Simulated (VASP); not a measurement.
A run of VASP 6.6.1 is set up as follows.

File INCAR:

```
PREC = Accurate ; ENCUT = 520
EDIFF = 1E-6 ; ISMEAR = 0
SIGMA = 0.1 ; LREAL = False
LASPH = True ; NELM = 80
ALGO = Normal ; ISIF = 2
LWAVE = False ; LCHARG = False
GGA = PE ; NBANDS = 27
```

KPOINTS

```
Automatic mesh
0
Gamma
  10 8 8
```

Contents of POSCAR:

```
MoH3
1.0
    2.9832142824      0.0043029146     -0.0151675932
   -0.0462568992      4.3657335322     -0.0045385873
   -0.4580913429     -1.9935649872      4.2279678640
H Mo
6 2
Direct
    0.1002284795      0.3811633388      0.0778670314
    0.1035958535      0.9149375765      0.3035267473
    0.7659581535      0.6369828840      0.6963900899
    0.4070859615      0.7578913495      0.9673829127
    0.7082584180      0.0716923213      0.6925162352
    0.5716134346      0.2428290013      0.3030892759
    0.2332147864      0.3362936041      0.6538199264
    0.6100449127      0.6582099239      0.3054077815
```

Potentials or basis: VASP PAW PBE potentials, release 64 (H, Mo_sv).

Command:

```console
$ cat potpaw_PBE.64/H/POTCAR potpaw_PBE.64/Mo_sv/POTCAR > POTCAR
$ mpirun -np 1 vasp_std > vasp.out
```

Problem. Predict the pressure.

Solution. 0.0 GPa.

Problem. Estimate the largest force.

Solution. 0.007 eV/Å.

Problem. What does it give for the band gap on the k mesh?

Solution. Zero (bands 17 and 18 overlap by 1.39 eV).

Forces on the atoms (eV/Å):
```
H   -0.002 -0.004 -0.001
H    0.000  0.003 -0.004
H    0.000  0.003  0.007
H    0.000  0.006 -0.001
H    0.001 -0.002  0.004
H    0.001 -0.005 -0.005
Mo  -0.002 -0.001  0.002
Mo   0.002  0.001 -0.002
```

The PBE single point behind this (8 atoms in its input) needed 5.5 min on one MPI rank of Intel Xeon Platinum 8259CL (Skylake/Cascade Lake). The host was shared with other jobs.
